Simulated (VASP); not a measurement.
# Al in VASP: single point with PBE

Aim: the single point of Al with PBE.

All numbers are computed with VASP 6.6.1; they aren't measurements. Logs are shortened: lines on timing, memory, paths and dates and some standing lists are left out, and cuts for length are marked.

## Step 1: The cell of the first run

The cell holds a slab with vacuum, 4 atoms: a = 2.911 Å, b = 2.911 Å, c = 26.829 Å, α = 90.00°, β = 90.00°, γ = 90.00°.

## Step 2: Single point, PBE

INCAR

```
SYSTEM = Al
PREC = Accurate
ENCUT = 400
EDIFF = 1E-6
ISMEAR = 1
SIGMA = 0.1
LREAL = .FALSE.
LASPH = .TRUE.
NELM = 120
ALGO = Normal
ISIF = 2
LWAVE = .FALSE.
LCHARG = .FALSE.
LDIPOL = .TRUE.
IDIPOL = 3
DIPOL = 0.5 0.5 0.667
GGA = PE
NBANDS = 14
GGA_COMPAT = .FALSE.
NELMDL = -8
```

KPOINTS

```
regular mesh
0
G
  12 12 1
  0 0 0
```

POSCAR

```
Al
1.0
    2.9108335958      0.0000000000      0.0000000000
    0.0000000000      2.9108335958      0.0000000000
    0.0000000000      0.0000000000     26.8291690741
Al
4
Direct
    0.5000000000      0.5000000000      0.5557921083
    0.0000000000      0.0000000000      0.6291167200
    0.5000000000      0.5000000000      0.7033971322
    0.0000000000      0.0000000000      0.7795542604
```

Potentials or basis: VASP PAW PBE potentials, release 64 (Al).

On the command line:

```console
$ cat potpaw_PBE.64/Al/POTCAR > POTCAR
$ mpirun -np 1 vasp_std > vasp.out
```

OUTCAR:

```text
SYSTEM = Al
   PREC = Accurate
   ENCUT = 400
   EDIFF = 1E-6
   ISMEAR = 1
   LREAL = .FALSE.
   LASPH = .TRUE.
   NELM = 120
   ISIF = 2
   GGA = PE
   NELMDL = -8

 ion  position               nearest neighbor table
   1  0.500  0.500  0.556-   2 2.85   2 2.85   2 2.85   2 2.85
   2  0.000  0.000  0.629-   1 2.85   1 2.85   1 2.85   1 2.85   3 2.86   3 2.86   3 2.86   3 2.86

   3  0.500  0.500  0.703-   2 2.86   2 2.86   2 2.86   2 2.86   4 2.90   4 2.90   4 2.90   4 2.90

   4  0.000  0.000  0.780-   3 2.90   3 2.90   3 2.90   3 2.90

  LATTYP: Found a simple tetragonal cell.
 ALAT       =     2.9108335958
 C/A-ratio  =     9.2170054354

  Lattice vectors:

 A1 = (   2.9108335958,   0.0000000000,   0.0000000000)
 A2 = (   0.0000000000,   2.9108335958,   0.0000000000)
 A3 = (   0.0000000000,   0.0000000000,  26.8291690741)

Analysis of symmetry for initial positions (statically):
=====================================================================
 Subroutine PRICEL returns:
 Original cell was already a primitive cell.

 Routine SETGRP: Setting up the symmetry group for a
 simple tetragonal supercell.

 Subroutine GETGRP returns: Found  8 space group operations
 (whereof  8 operations were pure point group operations)
 out of a pool of 16 trial point group operations.

The static configuration has the point symmetry C_4v.

Analysis of symmetry for dynamics (positions and initial velocities):
=====================================================================
 Subroutine PRICEL returns:
 Original cell was already a primitive cell.

 Routine SETGRP: Setting up the symmetry group for a
 simple tetragonal supercell.

 Subroutine GETGRP returns: Found  8 space group operations
 (whereof  8 operations were pure point group operations)
 out of a pool of 16 trial point group operations.

The dynamic configuration has the point symmetry C_4v.

 Subroutine INISYM returns: Found  8 space group operations
 (whereof  8 operations are pure point group operations),
 and found     1 'primitive' translations

----------------------------------------------------------------------------------------

                                     Primitive cell

  volume of cell :     227.3223

  direct lattice vectors                    reciprocal lattice vectors
     2.910833596  0.000000000  0.000000000     0.343544200  0.000000000  0.000000000
     0.000000000  2.910833596  0.000000000     0.000000000  0.343544200  0.000000000
     0.000000000  0.000000000 26.829169074     0.000000000  0.000000000  0.037272865

  length of vectors
     2.910833596  2.910833596 26.829169074     0.343544200  0.343544200  0.037272865

  position of ions in fractional coordinates (direct lattice)
     0.500000000  0.500000000  0.555792108
     0.000000000  0.000000000  0.629116720
     0.500000000  0.500000000  0.703397132
     0.000000000  0.000000000  0.779554260

  ion indices of the primitive-cell ions
   primitive index   ion index
                 1           1
                 2           2
                 3           3
                 4           4

----------------------------------------------------------------------------------------

 KPOINTS: regular mesh

Automatic generation of k-mesh.
 Grid dimensions read from file:
 generate k-points for:   12   12    1

 Generating k-lattice:

  Cartesian coordinates                     Fractional coordinates (reciprocal lattice)
     0.028628683  0.000000000  0.000000000     0.083333333  0.000000000  0.000000000
     0.000000000  0.028628683  0.000000000     0.000000000  0.083333333  0.000000000
     0.000000000  0.000000000  0.037272865     0.000000000  0.000000000  1.000000000

  Length of vectors
     0.028628683  0.028628683  0.037272865

  Shift w.r.t. Gamma in fractional coordinates (k-lattice)
     0.000000000  0.000000000  0.000000000

 Subroutine IBZKPT returns following result:
 ===========================================

 Found     28 irreducible k-points:

 Following reciprocal coordinates:
            Coordinates               Weight
  0.000000  0.000000  0.000000      1.000000
  0.083333  0.000000  0.000000      4.000000
  0.166667  0.000000  0.000000      4.000000
  0.250000  0.000000  0.000000      4.000000
  0.333333  0.000000  0.000000      4.000000
  0.416667  0.000000  0.000000      4.000000
[... 16 lines left out ...]
  0.333333  0.333333  0.000000      4.000000
  0.416667  0.333333  0.000000      8.000000
 [... further k-points ...]
   k-points           NKPTS =     28   k-points in BZ     NKDIM =     28   number of bands    NBANDS=     14
   number of dos      NEDOS =    301   number of ions     NIONS =      4
   total plane-waves  NPLWV =  72000
   dimension x,y,z NGX =    20 NGY =   20 NGZ =  180
   dimension x,y,z NGXF=    40 NGYF=   40 NGZF=  360
   ions per type =               4
   NGX,Y,Z   is equivalent  to a cutoff of  11.42, 11.42, 11.15 a.u.
   NGXF,Y,Z  is equivalent  to a cutoff of  22.85, 22.85, 22.31 a.u.
 SYSTEM =  Al
   PREC   = accura    normal or accurate (medium, high low for compatibility)
   ISTART =      0    job   : 0-new  1-cont  2-samecut
   ICHARG =      2    charge: 1-file 2-atom 10-const
   ISPIN  =      1    spin polarized calculation?
   LNONCOLLINEAR =      F non collinear calculations
   LSORBIT =      F    spin-orbit coupling
   LASPH  =      T    aspherical Exc in radial PAW
   ENCUT  =  400.0 eV  29.40 Ry    5.42 a.u.   4.75  4.75 43.75*2*pi/ulx,y,z
   NELM   =    120;   NELMIN=  2; NELMDL= -8     # of ELM steps
   EDIFF  = 0.1E-05   stopping-criterion for ELM
   LREAL  =      F    real-space projection
   EDIFFG = 0.1E-04   stopping-criterion for IOM
   NSW    =      0    number of steps for IOM
   IBRION =     -1    ionic relax: 0-MD 1-quasi-New 2-CG
   NFREE  =      0    steps in history (QN), initial steepest desc. (CG)
   ISIF   =      2    stress and relaxation
   ISYM   =      2    0-nonsym 1-usesym 2-fastsym
   POTIM  = 0.5000    time-step for ionic-motion
   TEBEG  =    0.0;   TEEND  =   0.0 temperature during run
   PSTRESS=    0.0 pullay stress
   NELECT =      12.0000    total number of electrons
   NUPDOWN=      -1.0000    fix difference up-down
   EMIN   =  10.00;   EMAX   =-10.00  energy-range for DOS
   EFERMI =   0.00;   METHOD = LEGACY
   ISMEAR =     1;   SIGMA  =   0.10  broadening in eV -4-tet -1-fermi 0-gaus
   EFERMI_NEDOS =   21; number of points for ismear=-14 and -15
   IALGO  =     38    algorithm
   IMIX   =      4    mixing-type and parameters
     AMIX     =   0.40;   BMIX     =  1.00
     AMIX_MAG =   1.60;   BMIX_MAG =  1.00
  volume/ion in A,a.u.               =      56.83       383.51
  Fermi-wavevector in a.u.,A,eV,Ry     =   0.614122  1.160522  5.131379  0.377146
  Thomas-Fermi vector in A             =   1.671018
   LORBIT       =      0    0 simple, 1 ext, 2 COOP (PROOUT), +10 PAW based schemes
   GGA     = PE    functional components
   LHFCALC =     F    Hartree Fock is set to
   AEXX    =    0.0000 exact exchange contribution
   IVDW    =     0    specifies the selected vdW correction
   LEPSILON=     F    determine dielectric tensor
   LRPA    =     F    only Hartree local field effects (RPA)
 non-spin polarized calculation
 Methfessel and Paxton  Order N= 1 SIGMA  =   0.10
  energy-cutoff  :      400.00
  volume of cell :      227.32
 maximum number of plane-waves:      4166
 NGX is ok and might be reduce to    20

 dipolmoment           0.000000      0.000000      0.035876 electrons x Angstroem

 number of electron      11.9999999 magnetization

 dipolmoment           0.000000      0.000000     -0.001036 electrons x Angstroem

 Free energy of the ion-electron system (eV)
  ---------------------------------------------------
  ext. energy  EPLUGINS =         0.00000000
  ---------------------------------------------------
  free energy    TOTEN  =       -13.93892903 eV

  energy without entropy =      -13.93573150  energy(sigma->0) =      -13.93786319

 E-fermi :  -0.5848     XC(G=0):  -3.7641

 val. band max:       -0.5859457927   @ k =   0.5000   0.5000   0.0000
 cond. band min:      -0.5679307411   @ k =   0.5000   0.0000   0.0000
 fundamental gap:      0.0180150516
 Fermi energy:        -0.5848073480

 k-point     1 :       0.0000    0.0000    0.0000
  band No.  band energies     occupation
      1     -11.1445      2.00000
      2      -9.7466      2.00000
      3      -7.5647      2.00000
      4      -4.7192      2.00000
      5      -2.4060      2.00000
      6       1.0422     -0.00000
      7       2.8778      0.00000
      8       3.6343      0.00000
      9       3.7718      0.00000
     10       4.8190      0.00000
     11       4.8658      0.00000
     12       4.8759      0.00000
     13       4.8759      0.00000
     14       4.8839      0.00000

 k-point     2 :       0.0833    0.0000    0.0000
  band No.  band energies     occupation
      1     -11.0235      2.00000
      2      -9.6266      2.00000
      3      -7.4460      2.00000
      4      -4.6015      2.00000
      5      -2.2940      2.00000
      6       1.1493     -0.00000
      7       2.7098      0.00000
      8       2.9969      0.00000
      9       3.7576      0.00000
     10       3.8858      0.00000
     11       4.0002      0.00000
     12       4.9804      0.00000
     13       4.9863      0.00000
     14       5.0094      0.00000
[... 343 lines left out ...]
      1      -7.3247      2.00000
      2      -5.9574      2.00000
      3      -3.8200      2.00000
      4      -2.3312      2.00000
      5      -1.1241      2.00000
      6      -1.0331      2.00000
      7      -0.9494      2.00000
      8       0.2733     -0.00000
      9       1.0113     -0.00000
     10       1.2258     -0.00000
     11       2.4831      0.00000
     12       3.7309      0.00000
     13       3.8121      0.00000
     14       4.6794      0.00000

 k-point    24 :       0.4167    0.3333    0.0000
  band No.  band energies     occupation
      1      -6.2720      2.00000
      2      -4.9152      2.00000
      3      -3.5537      2.00000
      4      -2.7922      2.00000
      5      -2.2272      2.00000
      6      -0.5258      0.16910
      7      -0.2885     -0.00023
      8       0.1459     -0.00000
      9       0.8046     -0.00000
     10       1.9819      0.00000
     11       2.1722      0.00000
     12       2.8441      0.00000
     13       2.9420      0.00000
     14       3.4200      0.00000

 [... further k-points ...]

------------------------ aborting loop because EDIFF is reached ----------------------------------------

 vacuum level on the upper side and lower side of the slab       (xc-potential included)        -0.191        -0.170

  FORCE on cell =-STRESS in cart. coord.  units (eV):
  Direction    XX          YY          ZZ          XY          YZ          ZX
  --------------------------------------------------------------------------------------
  -------------------------------------------------------------------------------------
  Total       -2.5663109     -2.5663109      0.1532018      0.0000000     -0.0000000      0.0000000
  in kB      -18.0874717    -18.0874717      1.0797732      0.0000000     -0.0000000      0.0000000
  external PRESSURE =     -11.6983901 kB  Pullay stress =       0.0000000 kB

 VOLUME and BASIS-vectors are now :
 -----------------------------------------------------------------------------
  energy-cutoff  :      400.00
  volume of cell :      227.32
      direct lattice vectors                 reciprocal lattice vectors
     2.910833596  0.000000000  0.000000000     0.343544200  0.000000000  0.000000000
     0.000000000  2.910833596  0.000000000     0.000000000  0.343544200  0.000000000
     0.000000000  0.000000000 26.829169074     0.000000000  0.000000000  0.037272865

 POSITION                                       TOTAL-FORCE (eV/Angst)
 -----------------------------------------------------------------------------------
      1.45542      1.45542     14.91144         0.000000      0.000000     -0.144723
      0.00000      0.00000     16.87868         0.000000      0.000000      0.195169
      1.45542      1.45542     18.87156         0.000000      0.000000     -0.040256
      0.00000      0.00000     20.91479         0.000000     -0.000000     -0.010190
 -----------------------------------------------------------------------------------
    total drift:                               -0.000000     -0.000000      0.000000

  FREE ENERGIE OF THE ION-ELECTRON SYSTEM (eV)
  ---------------------------------------------------
  free  energy   TOTEN  =       -13.9389290308 eV

  energy  without entropy=      -13.9357314968  energy(sigma->0) =      -13.93786319

 vacuum level on the upper side and lower side of the slab         3.497         3.519
```

Wall time 1.9 min (1 thread of Intel Xeon (Emerald Rapids), shared host); peak memory 0.26 GiB.

What came out:

| Item | Value |
| --- | --- |
| Free energy | -13.9389 eV |
| Largest force | 0.195 eV/Å |
| Band gap on the k mesh | zero (bands 6 and 7 overlap by 2.80 eV) |

Forces on the atoms (eV/Å):
```
Al   0.000  0.000 -0.145
Al   0.000  0.000  0.195
Al   0.000  0.000 -0.040
Al   0.000  0.000 -0.010
```

Levels at points of the mesh, in eV from the Fermi level:
| k point | band 2 | band 3 | band 4 | band 5 | band 6 | band 7 | band 8 | band 9 | band 10 | band 11 |
| --- | --- | --- | --- | --- | --- | --- | --- | --- | --- | --- |
| (0.00, 0.00, 0.00) | -9.16 | -6.98 | -4.13 | -1.82 | 1.63 | 3.46 | 4.22 | 4.36 | 5.40 | 5.45 |
| (0.50, 0.00, 0.00) | -6.26 | -4.91 | -4.89 | -2.80 | -2.77 | 0.02 | 0.04 | 2.35 | 2.39 | 5.89 |
| (0.50, 0.50, 0.00) | -2.64 | -1.45 | -1.39 | -1.34 | -1.34 | 0.00 | 0.04 | 0.70 | 0.70 | 1.99 |
